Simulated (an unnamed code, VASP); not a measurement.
# Two plane-wave programs on Bi2Se3

```xyz
5
Lattice="1.9518 1.1269 9.0813 -1.9518 1.1269 9.0813 0.0000 -2.2537 9.0813" Properties=species:S:1:pos:R:3 pbc="T T T"
Bi    0.0000    0.0000   16.2680
Bi    0.0000    0.0000   10.9759
Se    0.0000    0.0000   21.6911
Se    0.0000    0.0000    5.5528
Se    0.0000    0.0000    0.0000
```

Change from the starting cell: volume scaled by 0.98, ions relaxed.

Alike in both runs: functional PBE; k mesh 14 × 14 × 14; occupations fermi-dirac, width 0.05 eV; no spin polarisation.

The unnamed code relaxed the structure, and its values are those at the end. VASP's run is a single point on that final structure, the one shown.

|  | VASP | unnamed code |
| --- | --- | --- |
| version | VASP 6.6.1 | unnamed code |
| potentials or method | VASP PAW PBE potentials, release 64 (Bi_d, Se) | plane-wave PAW, scalar-relativistic |
| plane-wave cutoff (eV) | 520 | 420 |
| valence electrons in the cell | 48 | 78 |

|  | VASP | unnamed code | unnamed code less VASP |
| --- | --- | --- | --- |
| pressure (GPa) | 14.2 | 14.1 | -0.06 |
| rms of the force components (eV/Å) | 0.008 | 0.003 | -0.0053 |

With one functional, cell and mesh, what is left measures potentials, basis and numerics. VASP's potentials hold 48 valence electrons a cell and the unnamed code's 78, so a difference there can come from the potentials and not from the codes. The unnamed code's warnings: stress scf threshold loose.

Neither program's run includes spin-orbit coupling.

How long it took:

|  | unnamed code | VASP |
| --- | --- | --- |
| wall time | 139 s | not given |
| run on | 1 thread | 1 core |
| processor | Intel Xeon 6975P-C (Granite Rapids) | AMD EPYC 9R45 (Zen 5) |
| launch command | `dft run input.yaml --threads 1 --pin off --max-ram 3072MiB --backend cpu --events-out ev --progress --plain --runs-dir out` | `mpirun -np 1 vasp_std > vasp.out` |

Each time is that of a single run on a host shared with other jobs, which can slow it. The unnamed code's time covers its whole relaxation, of 3 steps. The unnamed code was a development build. These times show the scale of the cost.
